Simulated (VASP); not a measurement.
The system is AlP, a slab with vacuum.

```xyz
2
Lattice="3.9177 0.0000 0.0000 -1.9589 3.3929 0.0000 0.0000 0.0000 24.6000" Properties=species:S:1:pos:R:3 pbc="T T T"
Al    0.0000    2.2619    8.1992
P     1.9589    1.1310    8.2008
```

Base run:

* Program: VASP 6.6.1
* Functional: PBE
* Potentials or basis: VASP PAW PBE potentials, release 64 (Al, P)
* Cutoff: 400 eV
* k mesh: 6 × 6 × 1
* Occupations: gaussian, width 0.01 eV
* Spin: no spin polarisation

Its results: band gap on the k mesh 2.37 eV (least direct gap 2.67 eV).

After a change of settings the same cell gave: band gap on the k mesh 2.99 eV (least direct gap 3.27 eV). Which change was it?
A. occupations from gaussian, width 0.01 eV to gaussian, width 0.001 eV
B. functional from PBE to PBE-based global hybrid with 10 % exact exchange; further incar settings from ALGO = Normal; EDIFF = 1e-06; NBANDS = 11; NELMDL = -8 to ALGO = Normal; EDIFF = 1e-06; NBANDS = 11
C. functional from PBE to PBEsol
D. functional from PBE to HSE06; further incar settings from ALGO = Normal; EDIFF = 1e-06; NBANDS = 11; NELMDL = -8 to ALGO = Normal; EDIFF = 1e-06; NBANDS = 11

B.

Timing: 6 timed runs behind this (inputs of 2 atoms) needed 62 s to 5.8 min of wall time each (median 72 s), on one MPI rank of Intel Xeon 8259CL. For example: PBEsol single point, 62 s; PBE single point (3 runs), 66 to 78 s each; HSE06 single point, 5.8 min. Each time covers all that its run computed. The hosts were shared with other jobs.
